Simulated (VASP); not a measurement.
Here is a VASP 6.6.1 calculation.

INCAR

```
SYSTEM = BeGa2
PREC = Accurate
ENCUT = 600
EDIFF = 1E-6
ISMEAR = -1
SIGMA = 0.1
LREAL = .False.
LASPH = .True.
NELM = 120
ALGO = Normal
ISIF = 2
LWAVE = .False.
LCHARG = .False.
GGA = PE
NBANDS = 21
GGA_COMPAT = .False.
```

The input KPOINTS:

```
regular mesh
0
Gamma
  6 6 9
  0 0 0
```

POSCAR

```
BeGa2
1.0
    4.5306050791      0.0000000000      0.0000000000
   -2.2653025396      3.9236190931      0.0000000000
    0.0000000000      0.0000000000      2.5944013476
Be Ga
1 2
Direct
    0.0000000000      0.0000000000      0.0000000000
    0.3333333333      0.6666666667      0.5000000000
    0.6666666667      0.3333333333      0.5000000000
```

Potentials or basis: VASP PAW PBE potentials, release 64 (Be, Ga_d).

The run is started by

```bash
$ cat potpaw_PBE.64/Be/POTCAR potpaw_PBE.64/Ga_d/POTCAR > POTCAR
$ mpirun -np 1 vasp_std > vasp.out
```

Question: Estimate the band gap on the k mesh.

Answer: Zero (bands 14 and 15 overlap by 4.06 eV).

Question: Predict the pressure.

Answer: 1.0 GPa.

Stress tensor (GPa, compression positive):
```
1.39 0.00 0.00
0.00 1.39 0.00
0.00 0.00 0.23
```

Time and hardware: the PBE single point behind this (3 atoms in its input) took 19 s of wall time on one MPI rank of Intel Xeon (Emerald Rapids). The host was shared with other jobs.
